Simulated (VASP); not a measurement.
# GaN: single point with PBEsol

The system is GaN.

```
Ga N
1.0
     3.53693    0.00000    0.00000
    -1.76846    3.06307    0.00000
     0.00000    0.00000    4.88742
Ga N
2 2
Direct
  0.66667 0.33333 0.48777
  0.33333 0.66667 0.98777
  0.33333 0.66667 0.38823
  0.66667 0.33333 0.88823
```

* Program: VASP 6.6.1
* Task: single point
* Functional: PBEsol
* Potentials or basis: VASP PAW PBE potentials, release 64 (Ga_d, N)
* Cutoff: 520 eV
* k mesh: 6 × 6 × 4
* Occupations: fermi-dirac, width 0.05 eV
* Spin: no spin polarisation
* Dipole correction: no
* Further INCAR settings: ALGO = Normal; EDIFF = 1e-06; NBANDS = 26

| Item | Value |
| --- | --- |
| Pressure | -19.2 GPa |
| Largest force | 0.010 eV/Å |
| Band gap on the k mesh | 0.59 eV |

Forces on the atoms (eV/Å):
```
Ga   0.000  0.000  0.010
Ga   0.000  0.000  0.010
N    0.000  0.000 -0.010
N    0.000  0.000 -0.010
```

Stress tensor (GPa, compression positive):
```
-28.86   0.00   0.00
  0.00 -28.86   0.00
  0.00   0.00   0.09
```

Levels at points of the mesh, in eV from the valence-band top:
| k point | band 16 | band 17 | band 18 | band 19 | band 20 | band 21 |
| --- | --- | --- | --- | --- | --- | --- |
| (0.00, 0.00, 0.00) | -0.33 | -0.33 | 0.00 | 0.59 | 1.52 | 7.62 |
| (0.50, 0.00, 0.00) | -3.07 | -1.98 | -0.93 | 3.14 | 4.27 | 6.59 |
| (0.00, 0.00, 0.50) | -1.02 | -1.02 | -1.02 | 2.79 | 2.79 | 8.01 |
| (0.50, 0.00, 0.50) | -2.10 | -1.16 | -1.16 | 3.77 | 3.77 | 6.83 |

Run time: 54 s on 1 thread of Intel Xeon 8481C (shared host), peak memory 0.18 GiB.

Caveat: the stress differs along the axes, from -29 to 0 GPa; semilocal functionals underestimate gaps, and a narrow one can read as zero; the PAW data sets were made with another functional, which shifts forces and pressure a little.
